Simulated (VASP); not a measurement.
# C (R-3m) in VASP: a series of runs, part 2 of 2

VASP 6.6.1. Earlier steps stand in the parts before.

## Step 3: Single point, PBEsol (strained cell)

INCAR

```
SYSTEM = C
PREC = Accurate ; ENCUT = 600
EDIFF = 1E-6 ; ISMEAR = 0
SIGMA = 0.02 ; LREAL = .False.
LASPH = .True. ; NELM = 120
ALGO = Normal ; ISIF = 2
LWAVE = .False. ; LCHARG = .False.
GGA = PS ; NBANDS = 11
GGA_COMPAT = .False.
```

KPOINTS

```
regular mesh
0
Gamma
  9 9 9
  0 0 0
```

POSCAR

```
C
1.0
    0.0204537212      1.7706338013      1.7706338013
    1.7706338013      0.0204537212      1.7706338013
    1.7706338013      1.7706338013      0.0204537212
C
2
Direct
    0.0001920955      0.0001920955      0.0001920955
    0.2498079045      0.2498079045      0.2498079045
```

Potentials or basis: VASP PAW PBE potentials, release 64 (C).

Run with:

```console
$ cat potpaw_PBE.64/C/POTCAR > POTCAR
$ mpirun -np 1 vasp_std > vasp.out
```

It took 14 s on 1 thread of Intel Xeon 8259CL, shared host; peak memory 0.12 GiB.

It converged, with:

* Free energy: -19.2306 eV
* Pressure: 14.0 GPa
* Largest force: 0.006 eV/Å
* Band gap on the k mesh: 4.09 eV (least direct gap 5.27 eV)

Forces on the atoms (eV/Å):
```
C    0.004  0.004  0.004
C   -0.004 -0.004 -0.004
```

Stress tensor (GPa, compression positive):
```
13.99 -7.07 -7.07
-7.07 13.99 -7.07
-7.07 -7.07 13.99
```

Levels at points of the mesh, in eV from the valence-band top:
| k point | band 1 | band 2 | band 3 | band 4 | band 5 | band 6 | band 7 | band 8 | band 9 |
| --- | --- | --- | --- | --- | --- | --- | --- | --- | --- |
| (0.00, 0.00, 0.00) | -22.08 | -0.09 | 0.00 | 0.00 | 5.27 | 5.78 | 5.78 | 14.26 | 19.45 |

Caveat: the cell differs from its parent crystal (strained cell); the cell stands under pressure; the PAW data sets were made with another functional, which shifts forces and pressure a little.

## Step 4: Single point, PBEsol (strained cell)

INCAR

```
PREC = Accurate
ENCUT = 600
EDIFF = 1E-6
ISMEAR = 0
SIGMA = 0.02
LREAL = False
LASPH = True
NELM = 120
ALGO = Normal
ISIF = 2
LWAVE = False
LCHARG = True
GGA = PS
LELF = True
LVHAR = True
NBANDS = 11
GGA_COMPAT = False
```

KPOINTS

```
regular mesh
0
Gamma
  9 9 9
```

POSCAR

```
C
1.0
    0.0198915567      1.7700716368      1.7700716368
    1.7700716368      0.0198915567      1.7700716368
    1.7700716368      1.7700716368      0.0198915567
C
2
Direct
    0.0001920955      0.0001920955      0.0001920955
    0.2498079045      0.2498079045      0.2498079045
```

Potentials or basis: VASP PAW PBE potentials, release 64 (C).

Run with:

```console
$ cat potpaw_PBE.64/C/POTCAR > POTCAR
$ mpirun -np 1 vasp_std > vasp.out
```

OUTCAR:

```text
PREC = Accurate
   ENCUT = 600
   EDIFF = 1E-6
   ISMEAR = 0
   LREAL = False
   LASPH = True
   NELM = 120
   ISIF = 2
   GGA = PS

 ion  position               nearest neighbor table
   1  0.000  0.000  0.000-   2 1.52   2 1.52   2 1.52   2 1.54
   2  0.250  0.250  0.250-   1 1.52   1 1.52   1 1.52   1 1.54

  LATTYP: Found a trigonal (rhomboedric) cell.
 ALAT       =     2.5033383457
 COS(alpha) =     0.5112054337

  Lattice vectors:

 A1 = (   0.0198915567,   1.7700716368,   1.7700716368)
[... 515 lines left out ...]
      6      15.6997      0.00000
      7      27.2621      0.00000
      8      27.2783      0.00000
      9      33.6862      0.00000
     10      34.3380      0.00000
     11      43.5463      0.00000

 [... further k-points ...]
[... 5 lines left out ...]
  --------------------------------------------------------------------------------------
  -------------------------------------------------------------------------------------
  Total        0.9679388      0.9679388      0.9679388     -0.4686866     -0.4686866     -0.4686866
  in kB      142.2128287    142.2128287    142.2128287    -68.8610148    -68.8610148    -68.8610148
  external PRESSURE =     142.2128287 kB  Pullay stress =       0.0000000 kB

 VOLUME and BASIS-vectors are now :
 -----------------------------------------------------------------------------
  energy-cutoff  :      600.00
  volume of cell :       10.90
      direct lattice vectors                 reciprocal lattice vectors
     0.019891557  1.770071637  1.770071637    -0.287281141  0.284088635  0.284088635
     1.770071637  0.019891557  1.770071637     0.284088635 -0.287281141  0.284088635
     1.770071637  1.770071637  0.019891557     0.284088635  0.284088635 -0.287281141

 POSITION                                       TOTAL-FORCE (eV/Angst)
 -----------------------------------------------------------------------------------
      0.00068      0.00068      0.00068         0.002510      0.002510      0.002510
      0.88932      0.88932      0.88932        -0.002510     -0.002510     -0.002510
 -----------------------------------------------------------------------------------
    total drift:                                0.000000      0.000000      0.000000

  FREE ENERGIE OF THE ION-ELECTRON SYSTEM (eV)
  ---------------------------------------------------
  free  energy   TOTEN  =       -19.2305726233 eV

  energy  without entropy=      -19.2305726233  energy(sigma->0) =      -19.23057262
```

OSZICAR:

```text
N       E                     dE             d eps       ncg     rms          rms(c)
DAV:   1     0.185347975637E+01    0.18535E+01   -0.53436E+03  1902   0.817E+02
DAV:   2    -0.195178081137E+02   -0.21371E+02   -0.20430E+02  2399   0.134E+02
DAV:   3    -0.199730972449E+02   -0.45529E+00   -0.45364E+00  2221   0.151E+01
DAV:   4    -0.199739227218E+02   -0.82548E-03   -0.82546E-03  2002   0.748E-01
DAV:   5    -0.199739235804E+02   -0.85863E-06   -0.85863E-06  2122   0.241E-02    0.586E+00
DAV:   6    -0.194215555874E+02    0.55237E+00   -0.28512E-01  1930   0.373E+00    0.345E+00
DAV:   7    -0.192299255050E+02    0.19163E+00   -0.33993E-01  2053   0.412E+00    0.742E-01
DAV:   8    -0.192305473629E+02   -0.62186E-03   -0.81617E-03  1999   0.722E-01    0.298E-02
DAV:   9    -0.192305643415E+02   -0.16979E-04   -0.14897E-05  2233   0.359E-02    0.219E-02
DAV:  10    -0.192305727943E+02   -0.84528E-05   -0.34080E-06  2040   0.164E-02    0.444E-03
DAV:  11    -0.192305726233E+02    0.17096E-06   -0.12092E-07  1168   0.312E-03
   1 F= -.19230573E+02 E0= -.19230573E+02  d E =-.115289E-16
```

Wall time 16 s (1 thread of Intel Xeon 8259CL, shared host); peak memory 0.12 GiB.

What came out:

```yaml
Free_energy: -19.2306 eV
Pressure: 14.2 GPa
Largest_force: 0.004 eV/Å
Band_gap_on_the_k_mesh: 4.09 eV (least direct gap 5.28 eV)
```

Forces in eV/Å, atoms in the order of the input:
```
C    0.003  0.003  0.003
C   -0.003 -0.003 -0.003
```

Levels at points of the mesh, in eV from the valence-band top:
| k point | band 1 | band 2 | band 3 | band 4 | band 5 | band 6 | band 7 | band 8 | band 9 |
| --- | --- | --- | --- | --- | --- | --- | --- | --- | --- |
| (0.00, 0.00, 0.00) | -22.09 | -0.09 | 0.00 | 0.00 | 5.28 | 5.78 | 5.78 | 14.27 | 19.45 |

Caveat: the cell differs from its parent crystal (strained cell); the cell stands under pressure; the PAW data sets were made with another functional, which shifts forces and pressure a little.

## Step 5: Single point, PBEsol (strained cell)

INCAR

```
ALGO = Normal
EDIFF = 1E-6
ENCUT = 600
GGA = PS
GGA_COMPAT = F
ISIF = 2
ISMEAR = 0
LASPH = T
LCHARG = F
LREAL = F
LWAVE = F
NBANDS = 11
NELM = 120
PREC = Accurate
SIGMA = 0.02
```

KPOINTS

```
k-points
0
Gamma
  9 9 9
```

POSCAR

```
C
1.0
    0.0198519884      1.7700320685      1.7700320685
    1.7700320685      0.0198519884      1.7700320685
    1.7700320685      1.7700320685      0.0198519884
C
2
Direct
    0.0001920955      0.0001920955      0.0001920955
    0.2498079045      0.2498079045      0.2498079045
```

Run with:

```console
$ cat potpaw_PBE.64/C/POTCAR > POTCAR
$ mpirun -np 1 vasp_std > vasp.out
```

Run time: 17 s. Hardware: 1 thread of Intel Xeon 8259CL, shared host; peak memory 0.12 GiB.

It converged, with:

```yaml
Free_energy: -19.2306 eV
Pressure: 14.2 GPa
Largest_force: 0.004 eV/Å
Band_gap_on_the_k_mesh: 4.09 eV (least direct gap 5.29 eV)
```

Forces in eV/Å, atoms in the order of the input:
```
C    0.002  0.002  0.002
C   -0.002 -0.002 -0.002
```

Stress tensor (GPa, compression positive):
```
14.24 -6.87 -6.87
-6.87 14.24 -6.87
-6.87 -6.87 14.24
```

Levels at points of the mesh, in eV from the valence-band top:
```
           k point  band 1  band 2  band 3  band 4  band 5  band 6  band 7  band 8
(0.00, 0.00, 0.00)  -22.09   -0.09    0.00    0.00    5.29    5.78    5.78   14.27
```

Caveat: the cell differs from its parent crystal (strained cell); the cell stands under pressure; the PAW data sets were made with another functional, which shifts forces and pressure a little. A k mesh can miss the band edges.

## Step 6: Summary

```tsv
cell	gap on the mesh (eV)	pressure (GPa)
a = 2.465 Å, angles 60.3°, 2 atoms, atomic positions A	4.16	26.1
a = 2.504 Å, angles 59.2°, 2 atoms, atomic positions B	4.09	14.0
a = 2.503 Å, angles 59.3°, 2 atoms, atomic positions B	4.09	14.2
```

Alike in all rows: task single point; level PBEsol; potentials or basis VASP PAW PBE potentials, release 64 (C); no spin polarisation; k mesh 9 × 9 × 9; cutoff (eV) 600; smearing gaussian 0.02 eV.

Caveats: the cell stands under pressure; the PAW data sets were made with another functional, which shifts forces and pressure a little.

Absolute energies hang on the potentials; compare differences alone.
